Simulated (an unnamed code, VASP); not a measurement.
Two plane-wave programs on GeMo3Pt

```
CELL_PARAMETERS angstrom
6.31035 0.00000 0.00000
-3.15517 5.46492 0.00000
0.00000 0.00000 4.89793
ATOMIC_POSITIONS crystal
Ge 0.00000 0.00000 0.00000
Ge 0.00000 0.00000 0.50000
Mo 0.20368 0.40737 0.25000
Mo 0.79632 0.20368 0.75000
Mo 0.59263 0.79632 0.25000
Mo 0.79632 0.59263 0.75000
Mo 0.20368 0.79632 0.25000
Mo 0.40737 0.20368 0.75000
Pt 0.33333 0.66667 0.75000
Pt 0.66667 0.33333 0.25000
```

Change from the starting cell: species swapped into the BaMnO3 type (P6_3/mmc, No. 194).

Alike in both runs: task relaxation of cell and atoms; functional PBE; k mesh 6 × 6 × 6; occupations gaussian, width 0.1 eV; no spin polarisation.

```csv
,VASP,unnamed code
version,VASP 6.6.1,unnamed code
potentials or method,"VASP PAW PBE potentials, release 64 (Ge_d, Mo_sv, Pt)","scalar-relativistic, plane waves, PAW"
plane-wave cutoff (eV),600,420
valence electrons in the cell,132,148
```

|  | VASP | unnamed code | unnamed code less VASP |
| --- | --- | --- | --- |
| gap on the k mesh at the Fermi level, each at its own relaxed structure (eV) | none | none | - |
| relaxed volume (Å³/atom) | 16.94 | 16.91 | -0.028 |
| relaxed length of the cell vector where the two differ most in proportion (Å) | 6.308 | 6.301 | -0.0067 |

A gap of «none» marks a metal or a gap that the smearing closes. VASP's potentials hold 132 valence electrons a cell and the unnamed code's 148, so a difference there can come from the potentials and not from the codes.

Neither program's run includes spin-orbit coupling.

Run times:

- unnamed code: 202 s of wall time on 1 thread of an Intel Xeon at 2.7 GHz, started by `dft run input.yaml --threads 1 --pin off --max-ram 2560MiB --backend cpu --events-out ev --progress --plain --runs-dir out`.

Each run was timed once on a shared host, so it is rough. The unnamed code's time covers its whole relaxation, of 6 steps. The unnamed code was a development build.
